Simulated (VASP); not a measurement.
A run of VASP 6.6.1:

INCAR

```
PREC     = Accurate       # precision mode
ENCUT    = 500            # plane-wave cutoff, eV
EDIFF    = 1E-6           # SCF threshold, eV
ISMEAR   = 1              # smearing method
SIGMA    = 0.2            # smearing width, eV
LREAL    = False          # projectors in reciprocal space
LASPH    = True           # aspherical terms in the spheres
NELM     = 120            # most SCF steps
ALGO     = Normal         # electronic algorithm
ISIF     = 2              # what is computed and relaxed
LWAVE    = False          # write WAVECAR
LCHARG   = False          # write CHGCAR
GGA      = PE             # functional
NBANDS   = 20             # bands
GGA_COMPAT= False
```

The input KPOINTS:

```
Automatic mesh
0
Gamma
  6 6 4
```

POSCAR

```
SnSe2
1.0
    3.8251493292      0.0000000000      0.0000000000
   -1.9125746646      3.3126764923      0.0000000000
    0.0000000000      0.0000000000      6.2270790415
Sn Se
1 2
Direct
    0.0000000000      0.0000000000      0.0000000000
    0.3333333333      0.6666666667      0.2530782243
    0.6666666667      0.3333333333      0.7469217757
```

Potentials or basis: VASP PAW PBE potentials, release 64 (Sn_d, Se).

Launch:

```console
$ cat potpaw_PBE.64/Sn_d/POTCAR potpaw_PBE.64/Se/POTCAR > POTCAR
$ mpirun -np 1 vasp_std > vasp.out
```

Hardware: 1 thread of Intel Xeon 8481C (shared host).

Problem. Estimate the wall time of this run.

Solution. Wall time 40 s on 1 thread of Intel Xeon 8481C, with other jobs on the host, peak memory 0.2 GiB. Counts: scf iterations 12, k points 24.
